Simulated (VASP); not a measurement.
# CrCN (P4/mmm) in VASP: a series of runs, part 2 of 2

VASP 6.6.1. Earlier steps stand in the parts before.

**3. Relaxation of cell and atoms, PBE**

This run uses another cell than the first one, of 9.65 Å³/atom, 0.902 times its volume.

File INCAR:

```
SYSTEM = CrCN
PREC = Accurate
ENCUT = 600
EDIFF = 1E-7
ISMEAR = 0
SIGMA = 0.1
LREAL = .False.
LASPH = .True.
NELM = 80
ALGO = Normal
ISIF = 3
LWAVE = .False.
LCHARG = .False.
GGA = PE
IBRION = 2
NSW = 100
EDIFFG = -0.01
```

File KPOINTS:

```
Automatic mesh
0
Gamma
  16 16 12
  0 0 0
```

File POSCAR:

```
CrCN
1.0
    2.7404622164      0.0000000000      0.0000000000
    0.0000000000      2.7404622164      0.0000000000
    0.0000000000      0.0000000000      3.8565247394
Cr C N
1 1 1
Direct
    0.0000000000      0.0000000000      0.0000000000
    0.0000000000      0.0000000000      0.5000000000
    0.5000000000      0.5000000000      0.0000000000
```

Potentials or basis: VASP PAW PBE potentials, release 64 (Cr_pv, C, N).

Command:

```sh
cat potpaw_PBE.64/Cr_pv/POTCAR potpaw_PBE.64/C/POTCAR potpaw_PBE.64/N/POTCAR > POTCAR
mpirun -np 1 vasp_std > vasp.out
```

OUTCAR:

```text
SYSTEM = CrCN
   PREC = Accurate
   ENCUT = 600
   EDIFF = 1E-7
   ISMEAR = 0
   LREAL = .False.
   LASPH = .True.
   NELM = 80
   ISIF = 3
   GGA = PE
   IBRION = 2
   NSW = 100
   EDIFFG = -0.01

 ion  position               nearest neighbor table
   1  0.000  0.000  0.000-   2 1.93   2 1.93   3 1.94   3 1.94   3 1.94   3 1.94
   2  0.000  0.000  0.500-   1 1.93   1 1.93
   3  0.500  0.500  0.000-   1 1.94   1 1.94   1 1.94   1 1.94

  LATTYP: Found a simple tetragonal cell.
 ALAT       =     2.7404622164
 C/A-ratio  =     1.4072533882

  Lattice vectors:

 A1 = (   2.7404622164,   0.0000000000,   0.0000000000)
 A2 = (   0.0000000000,   2.7404622164,   0.0000000000)
 A3 = (   0.0000000000,   0.0000000000,   3.8565247394)

[... 375 lines left out ...]
 val. band max:        6.7517473200   @ k =   0.4375   0.3125   0.0833
 cond. band min:       6.7633201365   @ k =   0.0625   0.0625   0.0000
 fundamental gap:      0.0115728165
 Fermi energy:         6.7630630199

 k-point     1 :       0.0000    0.0000    0.0000
  band No.  band energies     occupation
      1     -37.0091      2.00000
      2     -37.0091      2.00000
      3     -36.5880      2.00000
      4      -9.7190      2.00000
      5      -3.8839      2.00000
      6       2.1317      2.00000
      7       3.9068      2.00000
      8       4.8639      2.00000
      9       4.8639      2.00000
     10       6.5588      1.99613
     11       6.8180      0.43758
     12       6.8180      0.43758
     13       8.4695      0.00000
     14       9.0141      0.00000
[... 377 lines left out ...]
      1     -37.2760      2.00000
      2     -37.0115      2.00000
      3     -36.5582      2.00000
      4      -7.6893      2.00000
      5      -3.2289      2.00000
      6       0.1105      2.00000
      7       1.2503      2.00000
      8       2.4535      2.00000
      9       4.8060      2.00000
     10       6.1274      2.00000
     11       7.0670      0.00002
     12       7.6508      0.00000
     13       8.7102      0.00000
     14       9.0502      0.00000

 [... further k-points ...]
[... 5 lines left out ...]
  --------------------------------------------------------------------------------------
  -------------------------------------------------------------------------------------
  Total        0.0040080      0.0040080     -0.0034805      0.0000000     -0.0000000      0.0000000
  in kB        0.2212512      0.2212512     -0.1921294      0.0000000     -0.0000000      0.0000000
  external PRESSURE =       0.0834577 kB  Pullay stress =       0.0000000 kB
[... 18 lines left out ...]
  FREE ENERGIE OF THE ION-ELECTRON SYSTEM (eV)
  ---------------------------------------------------
  free  energy   TOTEN  =       -23.6023260675 eV

  energy  without entropy=      -23.5897307903  energy(sigma->0) =      -23.59602843

 reached required accuracy - stopping structural energy minimisation
```

OSZICAR:

```text
N       E                     dE             d eps       ncg     rms          rms(c)
DAV:   1     0.190903418500E+03    0.19090E+03   -0.12627E+04  8820   0.174E+03
DAV:   2    -0.146890394608E+02   -0.20559E+03   -0.20195E+03  9714   0.435E+02
DAV:   3    -0.316032067311E+02   -0.16914E+02   -0.16246E+02 12466   0.117E+02
DAV:   4    -0.319963392497E+02   -0.39313E+00   -0.39184E+00  9446   0.183E+01
[... 53 lines left out ...]
DAV:   2    -0.236036045520E+02   -0.11300E-02   -0.12470E-02 11948   0.886E-01    0.376E-01
DAV:   3    -0.236023332006E+02    0.12714E-02   -0.74936E-03 12000   0.700E-01    0.251E-02
DAV:   4    -0.236023278160E+02    0.53846E-05   -0.62908E-05  9956   0.807E-02    0.975E-03
DAV:   5    -0.236023261383E+02    0.16777E-05   -0.45862E-06 11198   0.196E-02    0.324E-03
DAV:   6    -0.236023260675E+02    0.70758E-07   -0.41151E-07  9590   0.512E-03
   6 F= -.23602326E+02 E0= -.23596028E+02  d E =-.176547E-04
```

Run time: 6.2 min. Hardware: 1 thread of Intel Xeon 6975P-C, shared host; peak memory 0.32 GiB.

What came out:

* Free energy: -23.6023 eV
* Relaxed volume: 9.67 Å³/atom
* Relaxed cell: a = 2.746 Å, b = 2.746 Å, c = 3.848 Å, α = 90.00°, β = 90.00°, γ = 90.00°
* Space group after relaxing (to 0.05 Å): P4/mmm (No. 123)
* Energy gained by relaxing: 0.2 meV/atom
* Ionic steps: 6
* Pressure after relaxing: 0.0 GPa

Step by step:
| step | energy change (eV) | largest force (eV/Å) | pressure (GPa) | volume (Å³) |
| --- | --- | --- | --- | --- |
| 1 | 0.0000 | 0.0000 | 0.48 | 28.96 |
| 2 | -0.0005 | 0.0000 | -0.47 | 29.09 |
| 3 | -0.0006 | 0.0000 | -0.13 | 29.05 |
| 4 | -0.0006 | 0.0000 | -0.16 | 29.05 |
| 5 | -0.0006 | 0.0000 | 0.13 | 29.01 |
| 6 | -0.0006 | 0.0000 | 0.01 | 29.02 |

Final structure:
```xyz
3
Lattice="2.7464 0.0000 0.0000 0.0000 2.7464 0.0000 0.0000 0.0000 3.8480" Properties=species:S:1:pos:R:3 pbc="T T T"
Cr    2.7464    0.0000    0.0000
C     2.7464    0.0000    1.9240
N     1.3732    1.3732    0.0000
```

Caveat: the run has no spin polarisation. With open d or f shells a metallic result of PBE can be an artefact of self-interaction; +U or a hybrid may open a gap.
